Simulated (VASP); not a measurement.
Ge, 2 atoms in the cell. Symmetry: I4_1/amd, No. 141, tetragonal system. The conventional cell has a = 5.250 Å, b = 5.250 Å, c = 2.850 Å, α = 90.00°, β = 90.00°, γ = 90.00°. Ge (site symmetry -4m2) has 10 Ge at 2.72 to 3.39 Å within 3.6 Å. 

- Program: VASP 6.6.1
- Task: single point
- Functional: HSE06
- Potentials or basis: VASP PAW PBE potentials, release 64 (Ge_d)
- Cutoff: 520 eV
- k mesh: 6 × 6 × 6
- Occupations: fermi-dirac, width 0.05 eV
- Spin: no spin polarisation
- Dipole correction: no
- Grid for exact exchange (PRECFOCK): Normal
- Further INCAR settings: ALGO = Normal; EDIFF = 1e-06; NBANDS = 21
- Share of exact exchange: 0.25
- Screening parameter: 0.2079 1/Å

Potentials or basis: VASP PAW PBE potentials, release 64 (Ge_d).

Command:

```sh
$ cat potpaw_PBE.64/Ge_d/POTCAR > POTCAR
$ cp INCAR.step1 INCAR
$ mpirun -np 4 vasp_std > vasp.out
$ cp INCAR.step2 INCAR
$ mpirun -np 4 vasp_std > vasp.out
```

Hardware: 4 MPI ranks on Intel(R) Xeon(R) Platinum 8488C (Sapphire Rapids) (shared host).

**Question.** How long does it take, and how much memory?

**Answer.** Run time: 57 min on 4 MPI ranks on Intel(R) Xeon(R) Platinum 8488C (Sapphire Rapids), with other jobs on the host, peak memory 0.28 GiB a rank. Counts: k points 30.
